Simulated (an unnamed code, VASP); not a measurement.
# Two plane-wave programs on SiO2

File INCAR:

```
SYSTEM = SiO2
  PREC = Accurate
  ENCUT = 600
  EDIFF = 1E-6
  ISMEAR = 0
  SIGMA = 0.05
  LREAL = .FALSE.
  LASPH = .TRUE.
  NELM = 120
  ALGO = Normal
  ISIF = 2
  LWAVE = .FALSE.
  LCHARG = .FALSE.
  GGA = CA
  NBANDS = 34
  GGA_COMPAT = .FALSE.
```

File KPOINTS:

```
regular mesh
0
G
  6 6 4
  0 0 0
```

POSCAR

```
SiO2
1.0
    4.8649246827      0.0000000000      0.0000000000
   -2.4324623414      4.2131483627      0.0000000000
    0.0000000000      0.0000000000      5.3638530568
Si O
3 6
Direct
    0.4703183357      0.0086414329      0.3304518529
    0.0005037727      0.4586778192      0.6602417628
    0.5268813066      0.5350189668      0.0093063842
    0.4169782034      0.2914030686      0.2396049333
    0.7483674569      0.1345119707      0.5303905872
    0.8565887307      0.5702142621      0.8944669680
    0.2673882465      0.3842040014      0.7800132955
    0.1552193494      0.7470254063      0.4635104089
    0.5594894895      0.8685367295      0.0920138070
```

Input for the unnamed code:

```yaml
crystal:
  lattice:
    - [4.8649246827, 0.0, 0.0]
    - [-2.4324623414, 4.2131483627, 0.0]
    - [0.0, 0.0, 5.3638530568]
  atoms:
    - { symbol: Si, position: [0.4703183357, 0.0086414329, 0.3304518529] }
    - { symbol: Si, position: [0.0005037727, 0.4586778192, 0.6602417628] }
    - { symbol: Si, position: [0.5268813066, 0.5350189668, 0.0093063842] }
    - { symbol: O, position: [0.4169782034, 0.2914030686, 0.2396049333] }
    - { symbol: O, position: [0.7483674569, 0.1345119707, 0.5303905872] }
    - { symbol: O, position: [0.8565887307, 0.5702142621, 0.894466968] }
    - { symbol: O, position: [0.2673882465, 0.3842040014, 0.7800132955] }
    - { symbol: O, position: [0.1552193494, 0.7470254063, 0.4635104089] }
    - { symbol: O, position: [0.5594894895, 0.8685367295, 0.092013807] }
kpoints:
  mp_grid: { grid: [6, 6, 4] }
hamiltonian:
  xc: lda
  pseudopotentials: { kind: paw, paw: { folder: soft_1 } }
scf:
  occupations: { method: gaussian, width: 0.05 }
  n_extra_bands: 4
output:
  forces: true
  eigenvalues: true
  stress: true
```

Alike in both runs: task single point; functional LDA; k mesh 6 × 6 × 4; occupations gaussian, width 0.05 eV; no spin polarisation.

|  | VASP | unnamed code |
| --- | --- | --- |
| version | VASP 6.6.1 | unnamed code |
| potentials or method | VASP PAW LDA potentials, release 64 (Si, O) | scalar-relativistic, plane waves, PAW |
| plane-wave cutoff (eV) | 600 | 520 |
| valence electrons in the cell | 48 | 48 |

```tsv
	VASP	unnamed code	unnamed code less VASP
gap on the k mesh at the Fermi level (eV)	5.60	5.60	0.000
pressure (GPa)	-1.0	-1.3	-0.24
traceless stress, the component that is largest in VASP (GPa)	2.38	2.38	+0.003
rms of the force components (eV/Å)	0.639	0.638	-0.0001
```

LDA's correlation is that of Perdew and Zunger in VASP and of Perdew and Wang (1992) in the unnamed code. Atom by atom the forces differ by 0.010 eV/Å (rms over components).

Run times:

|  | unnamed code | VASP |
| --- | --- | --- |
| wall time | 24 s | not given |
| run on | 2 threads | 1 core |
| processor | Arm Neoverse N1 | AMD EPYC 7R13 |
| launch command | `dft run input.yaml --threads 2 --pin off --max-ram 4096MiB --backend cpu --events-out ev --progress --plain --runs-dir out` | `mpirun -np 1 vasp_std > vasp.out` |

Each run was timed once on a host shared with other jobs, which can slow it. A time includes anything else that the run computed. The unnamed code was a development build. These times show the scale of the cost.
